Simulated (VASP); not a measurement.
# Cu2O (Pn-3m) in VASP: single point with r2SCAN

Aim: the single point of Cu2O with r2SCAN.

All numbers are computed with VASP 6.6.1; they aren't measurements. Logs are shortened: lines on timing, memory, paths and dates and some standing lists are left out, and cuts for length are marked.

### 1 The cell of the first run

It takes space group Pn-3m (No. 224, cubic). The conventional cell has a = 4.246 Å, b = 4.246 Å, c = 4.246 Å, α = 90.00°, β = 90.00°, γ = 90.00°. Cu (site symmetry -3m) has 2 O at 1.84 Å within 2.4 Å. Cu (site symmetry -3m) has 2 O at 1.84 Å within 2.4 Å. Within 2.4 Å of O (site symmetry -43m) lie 4 Cu at 1.84 Å.

### 2 Single point, r2SCAN

POSCAR reads:

```
Cu2O
1.0
    4.2463294841      4.2463294841      4.2463294841
    0.0000000000     -8.4926589682      4.2463294841
    4.2463294841      0.0000000000     -8.4926589682
Cu O
28 14
Direct
    0.3928571429      0.0714285714      0.8571428571
    0.5357142857      0.6428571429      0.7142857143
    0.8214285714      0.7857142857      0.4285714286
    0.1071428571      0.9285714286      0.1428571429
    0.6785714286      0.2142857143      0.5714285714
    0.9642857143      0.3571428571      0.2857142857
    0.2500000000      0.5000000000      0.0000000000
    0.5357142857      0.1428571429      0.2142857143
    0.6785714286      0.7142857143      0.0714285714
    0.9642857143      0.8571428571      0.7857142857
    0.2500000000      0.0000000000      0.5000000000
    0.8214285714      0.2857142857      0.9285714286
    0.1071428571      0.4285714286      0.6428571429
    0.3928571429      0.5714285714      0.3571428571
    0.3214285714      0.7857142857      0.9285714286
    0.4642857143      0.3571428571      0.7857142857
    0.7500000000      0.5000000000      0.5000000000
    0.0357142857      0.6428571429      0.2142857143
    0.6071428571      0.9285714286      0.6428571429
    0.8928571429      0.0714285714      0.3571428571
    0.1785714286      0.2142857143      0.0714285714
    0.7500000000      1.0000000000      1.0000000000
    0.8928571429      0.5714285714      0.8571428571
    0.1785714286      0.7142857143      0.5714285714
    0.4642857143      0.8571428571      0.2857142857
    0.0357142857      0.1428571429      0.7142857143
    0.3214285714      0.2857142857      0.4285714286
    0.6071428571      0.4285714286      0.1428571429
    0.5000000000      0.0000000000      0.0000000000
    0.6428571429      0.5714285714      0.8571428571
    0.9285714286      0.7142857143      0.5714285714
    0.2142857143      0.8571428571      0.2857142857
    0.7857142857      0.1428571429      0.7142857143
    0.0714285714      0.2857142857      0.4285714286
    0.3571428571      0.4285714286      0.1428571429
    0.1428571429      0.5714285714      0.8571428571
    0.2857142857      0.1428571429      0.7142857143
    0.5714285714      0.2857142857      0.4285714286
    0.8571428571      0.4285714286      0.1428571429
    0.4285714286      0.7142857143      0.5714285714
    0.7142857143      0.8571428571      0.2857142857
    1.0000000000      0.0000000000      0.0000000000
```

INCAR.step1 reads:

```
  PREC = Accurate
  ENCUT = 660
  ISMEAR = 0
  SIGMA = 0.01
  LREAL = Auto
  LASPH = True
  NELM = 120
  NBANDS = 223
  GGA = PE
  ALGO = Normal
  EDIFF = 1E-5
  LWAVE = True
  LCHARG = False
  GGA_COMPAT = False
  KPAR = 2
  NCORE = 2
```

INCAR.step2 reads:

```
  PREC = Accurate
  ENCUT = 660
  EDIFF = 1E-6
  ISMEAR = 0
  SIGMA = 0.01
  LREAL = Auto
  LASPH = True
  NELM = 120
  ALGO = Normal
  ISIF = 2
  LWAVE = False
  LCHARG = True
  METAGGA = R2SCAN
  LMIXTAU = True
  LVHAR = True
  NBANDS = 223
  ISTART = 1
  GGA_COMPAT = False
  KPAR = 2
  NCORE = 2
```

KPOINTS reads:

```
Automatic mesh
0
Gamma
  2 2 2
  0.5 0.5 0.5
```

Potentials or basis: VASP PAW PBE potentials, release 64 (Cu, O).

On the command line:

```sh
cat potpaw_PBE.64/Cu/POTCAR potpaw_PBE.64/O/POTCAR > POTCAR
cp INCAR.step1 INCAR
mpirun -np 4 vasp_std > vasp.out
cp INCAR.step2 INCAR
mpirun -np 4 vasp_std > vasp.out
```

OUTCAR:

```text
PREC = Accurate
   ENCUT = 660
   EDIFF = 1E-6
   ISMEAR = 0
   LREAL = Auto
   LASPH = True
   NELM = 120
   ISIF = 2
   METAGGA = R2SCAN
   ISTART = 1

 ion  position               nearest neighbor table
   1  0.393  0.071  0.857-  29 1.84  37 1.84
   2  0.536  0.643  0.714-  40 1.84  30 1.84
   3  0.821  0.786  0.429-  31 1.84  41 1.84
   4  0.107  0.929  0.143-  42 1.84  32 1.84
   5  0.679  0.214  0.571-  38 1.84  33 1.84
   6  0.964  0.357  0.286-  34 1.84  39 1.84
[... 20 lines left out ...]
  27  0.321  0.286  0.429-  34 1.84  38 1.84
  28  0.607  0.429  0.143-  35 1.84  39 1.84
  29  0.500  0.000  0.000-   1 1.84  22 1.84   8 1.84  15 1.84
  30  0.643  0.571  0.857-  23 1.84   9 1.84  16 1.84   2 1.84
  31  0.929  0.714  0.571-   3 1.84  24 1.84  10 1.84  17 1.84
  32  0.214  0.857  0.286-  18 1.84  25 1.84  11 1.84   4 1.84
  33  0.786  0.143  0.714-   5 1.84  26 1.84  12 1.84  19 1.84
  34  0.071  0.286  0.429-  20 1.84   6 1.84  27 1.84  13 1.84
  35  0.357  0.429  0.143-  14 1.84  21 1.84   7 1.84  28 1.84
  36  0.143  0.571  0.857-  13 1.84  15 1.84   7 1.84  23 1.84
  37  0.286  0.143  0.714-  16 1.84  26 1.84  11 1.84   1 1.84
  38  0.571  0.286  0.429-   5 1.84  27 1.84   8 1.84  17 1.84
  39  0.857  0.429  0.143-  28 1.84  12 1.84  18 1.84   6 1.84
  40  0.429  0.714  0.571-  19 1.84   2 1.84  24 1.84  14 1.84
  41  0.714  0.857  0.286-   3 1.84  25 1.84   9 1.84  20 1.84
  42  0.000  0.000  0.000-   4 1.84  22 1.84  10 1.84  21 1.84

  LATTYP: Found a trigonal (rhomboedric) cell.
 ALAT       =     9.4950813813
 COS(alpha) =    -0.4000000000

  Lattice vectors:

 A1 = (   0.0000000000,   8.4926589682,  -4.2463294841)
 A2 = (  -4.2463294841,   0.0000000000,   8.4926589682)
 A3 = (   8.4926589682,  -4.2463294841,   0.0000000000)

Analysis of symmetry for initial positions (statically):
=====================================================================
 Subroutine PRICEL returns following result:

  LATTYP: Found a simple cubic cell.
 ALAT       =     4.2463294841

  Lattice vectors:

 A1 = (  -4.2463294841,  -0.0000000017,  -0.0000000017)
 A2 = (   0.0000000000,  -0.0000000008,  -4.2463294849)
 A3 = (   0.0000000000,  -4.2463294845,  -0.0000000004)

   7 primitive cells build up your supercell.

 Routine SETGRP: Setting up the symmetry group for a
 trigonal (rhombohedral) supercell.

 Subroutine GETGRP returns: Found  6 space group operations
 (whereof  3 operations were pure point group operations)
 out of a pool of 12 trial point group operations.

The static configuration has the point symmetry C_3 .
 The point group associated with its full space group is S_6 .

Analysis of symmetry for dynamics (positions and initial velocities):
=====================================================================
 Subroutine PRICEL returns following result:

  LATTYP: Found a simple cubic cell.
 ALAT       =     4.2463294841

  Lattice vectors:

 A1 = (  -4.2463294841,  -0.0000000017,  -0.0000000017)
 A2 = (   0.0000000000,  -0.0000000008,  -4.2463294849)
 A3 = (   0.0000000000,  -4.2463294845,  -0.0000000004)

   7 primitive cells build up your supercell.

 Routine SETGRP: Setting up the symmetry group for a
 trigonal (rhombohedral) supercell.

 Subroutine GETGRP returns: Found  6 space group operations
 (whereof  3 operations were pure point group operations)
 out of a pool of 12 trial point group operations.

The dynamic configuration has the point symmetry C_3 .
 The point group associated with its full space group is S_6 .

 Subroutine INISYM returns: Found  6 space group operations
 (whereof  3 operations are pure point group operations),
 and found     7 'primitive' translations

----------------------------------------------------------------------------------------

                                     Primitive cell

  volume of cell :      76.5669

  direct lattice vectors                    reciprocal lattice vectors
    -4.246329484 -0.000000002 -0.000000002    -0.235497505  0.000000000  0.000000000
     0.000000000 -0.000000001 -4.246329485     0.000000000  0.000000000 -0.235497505
     0.000000000 -4.246329485 -0.000000000     0.000000000 -0.235497505  0.000000000

  length of vectors
     4.246329484  4.246329485  4.246329485     0.235497505  0.235497505  0.235497505

  position of ions in fractional coordinates (direct lattice)
     0.750000000  0.250000000  0.750000000
     0.250000000  0.750000000  0.750000000
     0.750000000  0.750000000  0.250000000
     0.250000000  0.250000001  0.250000001
     0.500000000  0.500000000  0.500000000
     1.000000000  0.000000000  0.000000000

  ion indices of the primitive-cell ions
   primitive index   ion index
                 1           1
                 2          11
                 3          16
                 4          22
                 5          29
                 6          37

----------------------------------------------------------------------------------------

 KPOINTS: Automatic mesh

Automatic generation of k-mesh.
 Grid dimensions read from file:
 generate k-points for:    2    2    2

 Generating k-lattice:

  Cartesian coordinates                     Fractional coordinates (reciprocal lattice)
     0.067285002  0.016821250  0.033642501     0.500000000  0.000000000  0.000000000
     0.033642501 -0.050463751  0.016821250    -0.000000000  0.500000000  0.000000000
     0.050463751 -0.016821250 -0.033642501     0.000000000  0.000000000  0.500000000

  Length of vectors
     0.077084653  0.062939356  0.062939356

  Shift w.r.t. Gamma in fractional coordinates (k-lattice)
     0.500000000  0.500000000  0.500000000

 Subroutine IBZKPT returns following result:
 ===========================================

 Found      2 irreducible k-points:

 Following reciprocal coordinates:
            Coordinates               Weight
  0.250000  0.250000  0.250000      2.000000
 -0.250000  0.250000  0.250000      6.000000
   k-points           NKPTS =      2   k-points in BZ     NKDIM =      2   number of bands    NBANDS=    223
   number of dos      NEDOS =    301   number of ions     NIONS =     42
   total plane-waves  NPLWV = 409600
   dimension x,y,z NGX =    64 NGY =   80 NGZ =   80
   dimension x,y,z NGXF=   128 NGYF=  160 NGZF=  160
   ions per type =              28  14
   NGX,Y,Z   is equivalent  to a cutoff of  14.47, 14.01, 14.01 a.u.
   NGXF,Y,Z  is equivalent  to a cutoff of  28.93, 28.01, 28.01 a.u.
 SYSTEM =  unknown system
   PREC   = accura    normal or accurate (medium, high low for compatibility)
   ISTART =      1    job   : 0-new  1-cont  2-samecut
   ICHARG =      0    charge: 1-file 2-atom 10-const
   ISPIN  =      1    spin polarized calculation?
   LNONCOLLINEAR =      F non collinear calculations
   LSORBIT =      F    spin-orbit coupling
   LASPH  =      T    aspherical Exc in radial PAW
   ENCUT  =  660.0 eV  48.51 Ry    6.96 a.u.  15.41 19.89 19.89*2*pi/ulx,y,z
   NELM   =    120;   NELMIN=  2; NELMDL=  0     # of ELM steps
   EDIFF  = 0.1E-05   stopping-criterion for ELM
   LREAL  =      T    real-space projection
   EDIFFG = 0.1E-04   stopping-criterion for IOM
   NSW    =      0    number of steps for IOM
   IBRION =     -1    ionic relax: 0-MD 1-quasi-New 2-CG
   NFREE  =      0    steps in history (QN), initial steepest desc. (CG)
   ISIF   =      2    stress and relaxation
   ISYM   =      2    0-nonsym 1-usesym 2-fastsym
   POTIM  = 0.5000    time-step for ionic-motion
   TEBEG  =    0.0;   TEEND  =   0.0 temperature during run
   PSTRESS=    0.0 pullay stress
   NELECT =     392.0000    total number of electrons
   NUPDOWN=      -1.0000    fix difference up-down
   EMIN   =  10.00;   EMAX   =-10.00  energy-range for DOS
   EFERMI =   0.00;   METHOD = LEGACY
   ISMEAR =     0;   SIGMA  =   0.01  broadening in eV -4-tet -1-fermi 0-gaus
   EFERMI_NEDOS =   21; number of points for ismear=-14 and -15
   IALGO  =     38    algorithm
   IMIX   =      4    mixing-type and parameters
     AMIX     =   0.40;   BMIX     =  1.00
     AMIX_MAG =   1.60;   BMIX_MAG =  1.00
  volume/ion in A,a.u.               =      12.76        86.12
  Fermi-wavevector in a.u.,A,eV,Ry     =   1.474995  2.787336 29.600966  2.175610
  Thomas-Fermi vector in A             =   2.589698
   LORBIT       =      0    0 simple, 1 ext, 2 COOP (PROOUT), +10 PAW based schemes
   METAGGA = R2SCAN    functional components
   LHFCALC =     F    Hartree Fock is set to
   AEXX    =    0.0000 exact exchange contribution
   IVDW    =     0    specifies the selected vdW correction
   LEPSILON=     F    determine dielectric tensor
   LRPA    =     F    only Hartree local field effects (RPA)
 non-spin polarized calculation
 Gauss-broadening in eV      SIGMA  =   0.01
  energy-cutoff  :      660.00
  volume of cell :      535.97
 maximum number of plane-waves:     20668
 NGX is ok and might be reduce to    64
   NGX = 31   NGY = 39   NGZ = 39

 number of electron     392.0000008 magnetization

 Free energy of the ion-electron system (eV)
  ---------------------------------------------------
  ext. energy  EPLUGINS =         0.00000000
  ---------------------------------------------------
  free energy    TOTEN  =      -407.57646535 eV

  energy without entropy =     -407.57646535  energy(sigma->0) =     -407.57646535

 E-fermi :   4.6710     XC(G=0): -11.6929

 val. band max:        4.5915315171   @ k =  -0.2500   0.2500   0.2500
 cond. band min:       5.8760199543   @ k =  -0.2500   0.2500   0.2500
 fundamental gap:      1.2844884372
 Fermi energy:         4.6709500256

 k-point     1 :       0.2500    0.2500    0.2500
  band No.  band energies     occupation
      1     -16.4966      2.00000
      2     -16.4966      2.00000
      3     -16.4966      2.00000
      4     -16.4575      2.00000
      5     -16.4118      2.00000
      6     -16.4118      2.00000
[... 200 lines left out ...]
    207       7.8538      0.00000
    208       7.8538      0.00000

 k-point     2 :      -0.2500    0.2500    0.2500
  band No.  band energies     occupation
      1     -16.6054      2.00000
      2     -16.4726      2.00000
      3     -16.4575      2.00000
      4     -16.4132      2.00000
      5     -16.3704      2.00000
      6     -16.3690      2.00000
[... 200 lines left out ...]
    207       7.5234      0.00000
    208       7.5284      0.00000
 [bands above 208 left out]

------------------------ aborting loop because EDIFF is reached ----------------------------------------

  FORCE on cell =-STRESS in cart. coord.  units (eV):
  Direction    XX          YY          ZZ          XY          YZ          ZX
  --------------------------------------------------------------------------------------
  -------------------------------------------------------------------------------------
  Total        2.5057622      2.5057622      2.5057622      0.0228345      0.0228345      0.0228345
  in kB        7.4905090      7.4905090      7.4905090      0.0682594      0.0682594      0.0682594
  external PRESSURE =       7.4905090 kB  Pullay stress =       0.0000000 kB

 VOLUME and BASIS-vectors are now :
 -----------------------------------------------------------------------------
  energy-cutoff  :      660.00
  volume of cell :      535.97
      direct lattice vectors                 reciprocal lattice vectors
     4.246329484  4.246329484  4.246329484     0.134570003  0.033642501  0.067285002
     0.000000000 -8.492658968  4.246329484     0.067285002 -0.100927502  0.033642501
     4.246329484  0.000000000 -8.492658968     0.100927502 -0.033642501 -0.067285002

 POSITION                                       TOTAL-FORCE (eV/Angst)
 -----------------------------------------------------------------------------------
      5.30791      1.06158     -5.30791        -0.000000      0.000000      0.000000
      5.30791     -3.18475     -1.06158        -0.000000      0.000000      0.000000
      5.30791     -3.18475      3.18475        -0.000000      0.000000     -0.000000
      1.06158     -7.43108      3.18475        -0.000000      0.000000      0.000000
      5.30791      1.06158     -1.06158        -0.000000      0.000000      0.000000
      5.30791      1.06158      3.18475        -0.000000      0.000000      0.000000
[... 34 lines left out ...]
      4.24633     -4.24633      4.24633        -0.001267     -0.001267     -0.001267
      0.00000      0.00000      0.00000        -0.001267     -0.001267     -0.001267
 -----------------------------------------------------------------------------------
    total drift:                               -0.000000     -0.000000     -0.000000

  FREE ENERGIE OF THE ION-ELECTRON SYSTEM (eV)
  ---------------------------------------------------
  free  energy   TOTEN  =      -407.5764653524 eV

  energy  without entropy=     -407.5764653524  energy(sigma->0) =     -407.57646535
```

Run time: 17 min. Hardware: 4 MPI ranks of Intel Xeon Platinum 8259CL at 2.50GHz (Skylake/Cascade Lake), shared host; peak memory 0.62 GiB.

What came out:

```yaml
Free_energy: -407.5765 eV
Pressure: 0.7 GPa
Band_gap_on_the_k_mesh: 1.28 eV
```

Forces in eV/Å, atoms in the order of the input:
```
Cu   0.000  0.000  0.000
Cu   0.000  0.000  0.000
Cu   0.000  0.000  0.000
Cu   0.000  0.000  0.000
Cu   0.000  0.000  0.000
Cu   0.000  0.000  0.000
Cu   0.000  0.000  0.000
Cu   0.000  0.000  0.000
Cu   0.000  0.000  0.000
Cu   0.000  0.000  0.000
Cu   0.000  0.000  0.000
Cu   0.000  0.000  0.000
Cu   0.000  0.000  0.000
Cu   0.000  0.000  0.000
Cu   0.000  0.000  0.000
Cu   0.000  0.000  0.000
Cu   0.000  0.000  0.000
Cu   0.000  0.000  0.000
Cu   0.000  0.000  0.000
Cu   0.000  0.000  0.000
Cu   0.000  0.000  0.000
Cu   0.000  0.000  0.000
Cu   0.000  0.000  0.000
Cu   0.000  0.000  0.000
Cu   0.000  0.000  0.000
Cu   0.000  0.000  0.000
Cu   0.000  0.000  0.000
Cu   0.000  0.000  0.000
O    0.001  0.001  0.001
O    0.001  0.001  0.001
O    0.001  0.001  0.001
O    0.001  0.001  0.001
O    0.001  0.001  0.001
O    0.001  0.001  0.001
O    0.001  0.001  0.001
O   -0.001 -0.001 -0.001
O   -0.001 -0.001 -0.001
O   -0.001 -0.001 -0.001
O   -0.001 -0.001 -0.001
O   -0.001 -0.001 -0.001
O   -0.001 -0.001 -0.001
O   -0.001 -0.001 -0.001
```

Levels at points of the mesh, in eV from the valence-band top:
| k point | band 192 | band 193 | band 194 | band 195 | band 196 | band 197 | band 198 | band 199 | band 200 | band 201 |
| --- | --- | --- | --- | --- | --- | --- | --- | --- | --- | --- |
| (0.25, 0.25, 0.25) | -0.25 | -0.25 | -0.15 | -0.15 | -0.15 | 1.83 | 1.83 | 1.83 | 2.21 | 2.21 |

Caveat: the PAW data sets were made with another functional, which shifts forces and pressure a little; a shifted mesh leaves out Γ, where band edges can lie.
